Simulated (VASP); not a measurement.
# LiZnF3 (P-6m2) in VASP: relaxation of cell and atoms with PBE

Aim: the relaxation of cell and atoms of LiZnF3 with PBE.

All numbers are computed with VASP 6.6.1; they aren't measurements. Logs are shortened: lines on timing, memory, paths and dates and some standing lists are left out, and cuts for length are marked.

### Step 1. The cell of the first run

Symmetry: P-6m2, No. 187, hexagonal system. Conventional cell: a = 3.521 Å, b = 3.521 Å, c = 6.261 Å, α = 90.00°, β = 90.00°, γ = 120.00°. Within 2.9 Å of Li (site symmetry -6m2) lie 6 F at 2.19 Å. Zn (site symmetry -6m2) has 5 F at 2.03 to 2.31 Å within 2.7 Å. F (site symmetry 3m) has 1 F at 1.64 Å and 3 Li at 2.19 Å within 2.2 Å. F (site symmetry -6m2) has 3 Zn at 2.03 Å within 2.7 Å.

The cell was generated, and may not be a known phase.

### Step 2. Relaxation of cell and atoms, PBE

INCAR

```
SYSTEM = LiZnF3
PREC     = Accurate       ! precision mode
ENCUT    = 750            ! plane-wave cutoff, eV
EDIFF    = 1E-7           ! SCF threshold, eV
ISMEAR   = 0              ! smearing method
SIGMA    = 0.15           ! smearing width, eV
LREAL    = .False.        ! projectors in reciprocal space
LASPH    = .True.         ! aspherical terms in the spheres
NELM     = 120            ! most SCF steps
ALGO     = Normal         ! electronic algorithm
ISIF     = 3              ! what is computed and relaxed
LWAVE    = .False.        ! write WAVECAR
LCHARG   = .False.        ! write CHGCAR
GGA      = PE             ! functional
IBRION   = 2              ! ionic algorithm
NSW      = 36             ! ionic steps
EDIFFG   = -0.08          ! ionic threshold
GGA_COMPAT= .False.      
NELMIN   = 4
```

KPOINTS

```
Automatic mesh
0
Gamma
  4 4 2
  0 0 0
```

POSCAR

```
LiZnF3
1.0
    3.5213376400      0.0000000000      0.0000000000
   -1.7606688200      3.0495678500      0.0000000000
    0.0000000000      0.0000000000      6.2607901800
Li Zn F
1 1 3
Direct
    0.3333333300      0.6666666700      0.0000000000
    0.0000000000      0.0000000000      0.5000000000
    0.0000000000      0.0000000000      0.1311872200
    0.0000000000      0.0000000000      0.8688127800
    0.3333333300      0.6666666700      0.5000000000
```

Potentials or basis: VASP PAW PBE potentials, release 64 (Li_sv, Zn, F).

Launch:

```
$ cat potpaw_PBE.64/Li_sv/POTCAR potpaw_PBE.64/Zn/POTCAR potpaw_PBE.64/F/POTCAR > POTCAR
$ mpirun -np 1 vasp_std > vasp.out
```

OUTCAR:

```text
SYSTEM = LiZnF3
   PREC = Accurate
   ENCUT = 750
   EDIFF = 1E-7
   ISMEAR = 0
   LREAL = .False.
   LASPH = .True.
   NELM = 120
   ISIF = 3
   GGA = PE
   IBRION = 2
   NSW = 36
   EDIFFG = -0.08
   NELMIN = 4

 ion  position               nearest neighbor table
   1  0.333  0.667  0.000-   3 2.19   4 2.19   3 2.19   4 2.19   3 2.19   4 2.19
   2  0.000  0.000  0.500-   5 2.03   5 2.03   5 2.03   3 2.31   4 2.31
   3  0.000  0.000  0.131-   4 1.64   1 2.19   1 2.19   1 2.19   2 2.31
   4  0.000  0.000  0.869-   3 1.64   1 2.19   1 2.19   1 2.19   2 2.31
   5  0.333  0.667  0.500-   2 2.03   2 2.03   2 2.03

  LATTYP: Found a hexagonal cell.
 ALAT       =     3.5213376400
 C/A-ratio  =     1.7779579296

  Lattice vectors:

 A1 = (   3.5213376400,   0.0000000000,   0.0000000000)
 A2 = (  -1.7606688200,   3.0495678500,   0.0000000000)
 A3 = (   0.0000000000,   0.0000000000,   6.2607901800)

Analysis of symmetry for initial positions (statically):
=====================================================================
 Subroutine PRICEL returns:
 Original cell was already a primitive cell.

 Routine SETGRP: Setting up the symmetry group for a
 hexagonal supercell.

 Subroutine GETGRP returns: Found 12 space group operations
 (whereof 12 operations were pure point group operations)
 out of a pool of 24 trial point group operations.

The static configuration has the point symmetry D_3h.

Analysis of symmetry for dynamics (positions and initial velocities):
=====================================================================
 Subroutine PRICEL returns:
 Original cell was already a primitive cell.

 Routine SETGRP: Setting up the symmetry group for a
 hexagonal supercell.

 Subroutine GETGRP returns: Found 12 space group operations
 (whereof 12 operations were pure point group operations)
 out of a pool of 24 trial point group operations.

The dynamic configuration has the point symmetry D_3h.

 Subroutine INISYM returns: Found 12 space group operations
 (whereof 12 operations are pure point group operations),
 and found     1 'primitive' translations

----------------------------------------------------------------------------------------

                                     Primitive cell

  volume of cell :      67.2319

  direct lattice vectors                    reciprocal lattice vectors
     3.521337640  0.000000000  0.000000000     0.283982992  0.163957657  0.000000000
    -1.760668820  3.049567850  0.000000000     0.000000000  0.327915314  0.000000000
     0.000000000  0.000000000  6.260790180     0.000000000  0.000000000  0.159724247

  length of vectors
     3.521337640  3.521337639  6.260790180     0.327915314  0.327915314  0.159724247

  position of ions in fractional coordinates (direct lattice)
     0.333333330  0.666666670  0.000000000
     0.000000000  0.000000000  0.500000000
     0.000000000  0.000000000  0.131187220
     0.000000000  0.000000000  0.868812780
     0.333333330  0.666666670  0.500000000

  ion indices of the primitive-cell ions
   primitive index   ion index
                 1           1
                 2           2
                 3           3
                 4           4
                 5           5

----------------------------------------------------------------------------------------

 KPOINTS: Automatic mesh

Automatic generation of k-mesh.
 Grid dimensions read from file:
 generate k-points for:    4    4    2

 Generating k-lattice:

  Cartesian coordinates                     Fractional coordinates (reciprocal lattice)
     0.070995748  0.040989414  0.000000000     0.250000000  0.000000000  0.000000000
     0.000000000  0.081978829  0.000000000     0.000000000  0.250000000  0.000000000
     0.000000000  0.000000000  0.079862124     0.000000000  0.000000000  0.500000000

  Length of vectors
     0.081978829  0.081978829  0.079862124

  Shift w.r.t. Gamma in fractional coordinates (k-lattice)
     0.000000000  0.000000000  0.000000000

 Subroutine IBZKPT returns following result:
 ===========================================

 Found      8 irreducible k-points:

 Following reciprocal coordinates:
            Coordinates               Weight
  0.000000  0.000000  0.000000      1.000000
  0.250000  0.000000  0.000000      6.000000
  0.500000  0.000000  0.000000      3.000000
  0.250000  0.250000  0.000000      6.000000
  0.000000  0.000000  0.500000      1.000000
  0.250000  0.000000  0.500000      6.000000
  0.500000  0.000000  0.500000      3.000000
  0.250000  0.250000  0.500000      6.000000
   k-points           NKPTS =      8   k-points in BZ     NKDIM =      8   number of bands    NBANDS=     22
   number of dos      NEDOS =    301   number of ions     NIONS =      5
   total plane-waves  NPLWV =  57344
   dimension x,y,z NGX =    32 NGY =   32 NGZ =   56
   dimension x,y,z NGXF=    64 NGYF=   64 NGZF=  112
   ions per type =               1   1   3
   NGX,Y,Z   is equivalent  to a cutoff of  15.11, 15.11, 14.87 a.u.
   NGXF,Y,Z  is equivalent  to a cutoff of  30.22, 30.22, 29.74 a.u.
 SYSTEM =  LiZnF3
   PREC   = accura    normal or accurate (medium, high low for compatibility)
   ISTART =      0    job   : 0-new  1-cont  2-samecut
   ICHARG =      2    charge: 1-file 2-atom 10-const
   ISPIN  =      1    spin polarized calculation?
   LNONCOLLINEAR =      F non collinear calculations
   LSORBIT =      F    spin-orbit coupling
   LASPH  =      T    aspherical Exc in radial PAW
   ENCUT  =  750.0 eV  55.12 Ry    7.42 a.u.   7.86  7.86 13.98*2*pi/ulx,y,z
   NELM   =    120;   NELMIN=  4; NELMDL= -5     # of ELM steps
   EDIFF  = 0.1E-06   stopping-criterion for ELM
   LREAL  =      F    real-space projection
   EDIFFG = -.8E-01   stopping-criterion for IOM
   NSW    =     36    number of steps for IOM
   IBRION =      2    ionic relax: 0-MD 1-quasi-New 2-CG
   NFREE  =      1    steps in history (QN), initial steepest desc. (CG)
   ISIF   =      3    stress and relaxation
   ISYM   =      2    0-nonsym 1-usesym 2-fastsym
   POTIM  = 0.5000    time-step for ionic-motion
   TEBEG  =    0.0;   TEEND  =   0.0 temperature during run
   PSTRESS=    0.0 pullay stress
   NELECT =      36.0000    total number of electrons
   NUPDOWN=      -1.0000    fix difference up-down
   EMIN   =  10.00;   EMAX   =-10.00  energy-range for DOS
   EFERMI =   0.00;   METHOD = LEGACY
   ISMEAR =     0;   SIGMA  =   0.15  broadening in eV -4-tet -1-fermi 0-gaus
   EFERMI_NEDOS =   21; number of points for ismear=-14 and -15
   IALGO  =     38    algorithm
   IMIX   =      4    mixing-type and parameters
     AMIX     =   0.40;   BMIX     =  1.00
     AMIX_MAG =   1.60;   BMIX_MAG =  1.00
  volume/ion in A,a.u.               =      13.45        90.74
  Fermi-wavevector in a.u.,A,eV,Ry     =   1.329385  2.512173 24.045076  1.767263
  Thomas-Fermi vector in A             =   2.458551
   LORBIT       =      0    0 simple, 1 ext, 2 COOP (PROOUT), +10 PAW based schemes
   GGA     = PE    functional components
   LHFCALC =     F    Hartree Fock is set to
   AEXX    =    0.0000 exact exchange contribution
   IVDW    =     0    specifies the selected vdW correction
   LEPSILON=     F    determine dielectric tensor
   LRPA    =     F    only Hartree local field effects (RPA)
 conjugate gradient relaxation of ions
 non-spin polarized calculation
 Gauss-broadening in eV      SIGMA  =   0.15
  energy-cutoff  :      750.00
  volume of cell :       67.23
 maximum number of plane-waves:      3148
 NGX is ok and might be reduce to    32

--------------------------------------- Ionic step        1  -------------------------------------------

 number of electron      36.0000006 magnetization

 Free energy of the ion-electron system (eV)
  ---------------------------------------------------
  ext. energy  EPLUGINS =         0.00000000
  ---------------------------------------------------
  free energy    TOTEN  =       -17.11545708 eV

  energy without entropy =      -17.10151393  energy(sigma->0) =      -17.10848551

 E-fermi :   0.2532     XC(G=0):  -8.7422

 val. band max:        0.0991266543   @ k =   0.2500   0.2500   0.5000
 cond. band min:       1.4564199574   @ k =   0.2500   0.0000   0.0000
 fundamental gap:      1.3572933032
 Fermi energy:         0.2531849835

 k-point     1 :       0.0000    0.0000    0.0000
  band No.  band energies     occupation
      1     -44.5637      2.00000
      2     -24.4092      2.00000
      3     -23.3232      2.00000
      4     -20.5046      2.00000
      5      -7.7205      2.00000
      6      -7.7205      2.00000
[... 14 lines left out ...]
     21       6.2253      0.00000
     22      10.4373      0.00000
[... 468 lines left out ...]
 POSITION                                       TOTAL-FORCE (eV/Angst)
 -----------------------------------------------------------------------------------
     -0.00000      2.00339      0.00000         0.000000      0.000000      0.000000
      3.46997      0.00000      3.19821        -0.000000     -0.000000      0.000000
      0.00000      0.00000      1.25957        -0.000000      0.000000     -0.259157
      0.00000      0.00000      5.13685        -0.000000      0.000000      0.259157
     -0.00000      2.00339      3.19821        -0.000000      0.000000      0.000000
 -----------------------------------------------------------------------------------
    total drift:                                0.000035     -0.000020      0.000000

  FREE ENERGIE OF THE ION-ELECTRON SYSTEM (eV)
  ---------------------------------------------------
  free  energy   TOTEN  =       -20.3677490112 eV

  energy  without entropy=      -20.3677490112  energy(sigma->0) =      -20.36774901

--------------------------------------- Ionic step        9  -------------------------------------------

 number of electron      36.0000015 magnetization

 Free energy of the ion-electron system (eV)
  ---------------------------------------------------
  ext. energy  EPLUGINS =         0.00000000
  ---------------------------------------------------
  free energy    TOTEN  =       -20.37774404 eV

  energy without entropy =      -20.37774404  energy(sigma->0) =      -20.37774404

 E-fermi :  -0.9059     XC(G=0):  -8.7512

 val. band max:       -1.7647864965   @ k =   0.2500   0.2500   0.5000
 cond. band min:       1.6138891179   @ k =   0.0000   0.0000   0.0000
 fundamental gap:      3.3786756144
 Fermi energy:        -0.9058832478

 k-point     1 :       0.0000    0.0000    0.0000
  band No.  band energies     occupation
      1     -45.1126      2.00000
      2     -24.0474      2.00000
      3     -22.2328      2.00000
      4     -21.9409      2.00000
      5      -7.3573      2.00000
      6      -7.3573      2.00000
[... 14 lines left out ...]
     21       6.6970      0.00000
     22      11.2691      0.00000
[... 195 lines left out ...]
 POSITION                                       TOTAL-FORCE (eV/Angst)
 -----------------------------------------------------------------------------------
     -0.00000      2.00774      0.00000         0.000000      0.000000      0.000000
     -0.00000      0.00000      3.16084         0.000000     -0.000000      0.000000
      0.00000      0.00000      1.21934         0.000000     -0.000000      0.004171
      0.00000      0.00000      5.10235         0.000000     -0.000000     -0.004171
     -0.00000      2.00774      3.16084        -0.000000     -0.000000      0.000000
 -----------------------------------------------------------------------------------
    total drift:                                0.000035     -0.000020      0.000000

  FREE ENERGIE OF THE ION-ELECTRON SYSTEM (eV)
  ---------------------------------------------------
  free  energy   TOTEN  =       -20.3777440365 eV

  energy  without entropy=      -20.3777440365  energy(sigma->0) =      -20.37774404

 reached required accuracy - stopping structural energy minimisation
```

Wall time 2.9 min (1 thread of Intel Xeon 8481C, shared host); peak memory 0.24 GiB.

What came out:

```yaml
Free_energy: -20.3777 eV
Relaxed_volume: 13.24 Å³/atom
Relaxed_cell: a = 3.478 Å, b = 3.478 Å, c = 6.322 Å, α = 90.00°, β = 90.00°, γ = 120.00°
Space_group_after_relaxing_to_0.1_Å: P-6m2 (No. 187)
Energy_gained_by_relaxing: 652.5 meV/atom
Ionic_steps: 9
Pressure_after_relaxing: -0.2 GPa
Largest_force_after_relaxing: 0.004 eV/Å
Band_gap_on_the_k_mesh: 3.38 eV (least direct gap 4.27 eV)
```

Forces in eV/Å, atoms in the order of the input:
```
Li   0.000  0.000  0.000
Zn   0.000  0.000  0.000
F    0.000  0.000  0.004
F    0.000  0.000 -0.004
F    0.000  0.000  0.000
```

Step by step:
```
step  energy change (eV)  largest force (eV/Å)  pressure (GPa)  volume (Å³)
   1              0.0000               11.0449            6.73        67.23
   2             -2.9354                0.7250           -2.82        72.57
   3             -3.0637                0.9491           -5.60        70.59
   4             -3.0910                0.4274           -5.09        71.18
   5             -3.0909                0.4929           -5.18        71.10
   6             -3.2347                0.4884            0.10        66.81
   7             -3.2352                0.4202           -0.24        67.03
   8             -3.2523                0.2592           -0.24        66.70
   9             -3.2623                0.0042           -0.16        66.21
```

Final structure:
```
CELL_PARAMETERS angstrom
3.47751 0.00000 0.00000
-1.73876 3.01162 0.00000
0.00000 0.00000 6.32169
ATOMIC_POSITIONS crystal
Li 0.33333 0.66667 0.00000
Zn 0.00000 0.00000 0.50000
F 0.00000 0.00000 0.19288
F 0.00000 0.00000 0.80712
F 0.33333 0.66667 0.50000
```

Caveat: the k points lie up to 0.52 Å⁻¹ apart in the final cell. A k mesh can miss the band edges.
